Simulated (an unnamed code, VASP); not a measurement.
## Two plane-wave programs on Cr

Contents of INCAR:

```
ALGO = Normal
EDIFF = 1E-6
ENCUT = 500
GGA = PE
GGA_COMPAT = F
ISIF = 2
ISMEAR = 0
ISPIN = 2
LASPH = T
LCHARG = T
LELF = T
LMAXMIX = 4
LORBIT = 11
LREAL = F
LVHAR = T
LWAVE = F
MAGMOM = 1.13 -1.13
NBANDS = 23
NELM = 200
PREC = Accurate
SIGMA = 0.03
```

The input KPOINTS:

```
k-points
0
Gamma
  20 20 20
```

File POSCAR:

```
Cr
1.0
    2.9230116826      0.0000000000      0.0000000000
    0.0000000000      2.9230116826      0.0000000000
    0.0000000000      0.0000000000      2.9230116826
Cr
2
Direct
    0.0000000000      0.0000000000      0.0000000000
    0.5000000000      0.5000000000      0.5000000000
```

Input for the unnamed code:

```yaml
crystal:
  lattice:
    - [2.9230116826, 0.0, 0.0]
    - [0.0, 2.9230116826, 0.0]
    - [0.0, 0.0, 2.9230116826]
  atoms:
    - { symbol: Cr, position: [0.0, 0.0, 0.0], spin: 1.13 }
    - { symbol: Cr, position: [0.5, 0.5, 0.5], spin: -1.13 }
basis:
  ecutwfc: 420
kpoints:
  mp_grid: { grid: [20, 20, 20] }
hamiltonian:
  xc: pbe
  pseudopotentials: { kind: paw }
scf:
  occupations: { method: gaussian, width: 0.03 }
output:
  forces: true
  stress: true
  eigenvalues: true
  populations: true
magnetization:
  spin_polarized: true
```

Alike in both runs: task single point; functional PBE; k mesh 20 × 20 × 20; occupations gaussian, width 0.03 eV; collinear spin.

|  | VASP | unnamed code |
| --- | --- | --- |
| version | VASP 6.6.1 | unnamed code |
| potentials or method | VASP PAW PBE potentials, release 64 (Cr_pv) | scalar-relativistic, plane waves, PAW |
| plane-wave cutoff (eV) | 500 | 420 |
| valence electrons in the cell | 24 | 28 |

```tsv
	VASP	unnamed code	unnamed code less VASP
gap on the k mesh at the Fermi level (eV)	none	none	-
pressure (GPa)	-8.9	-8.9	-0.03
net moment per atom (μB)	0.00	0.00	0.000
size of the moment on the site where the two differ most (μB)	1.52	1.40	-0.115
```

Site moments also hang on the region over which each program counts them. A gap of «none» marks a metal or a gap that the smearing closes. VASP's potentials hold 24 valence electrons a cell and the unnamed code's 28, so a difference there can come from the potentials and not from the codes.

Cost of the runs:

|  | unnamed code | VASP |
| --- | --- | --- |
| wall time | 17 s | not given |
| run on | 1 thread | 1 core |
| processor | Arm Neoverse V2 | virtual AMD Turin |
| launch command | `dft run input.yaml --threads 1 --pin off --max-ram 3072MiB --backend cpu --events-out ev --progress --plain --runs-dir out` | `mpirun -np 1 vasp_std > vasp.out` |

Each run was timed once on a shared host, so it is rough. A run may also have computed things that aren't shown. The unnamed code was a development build.
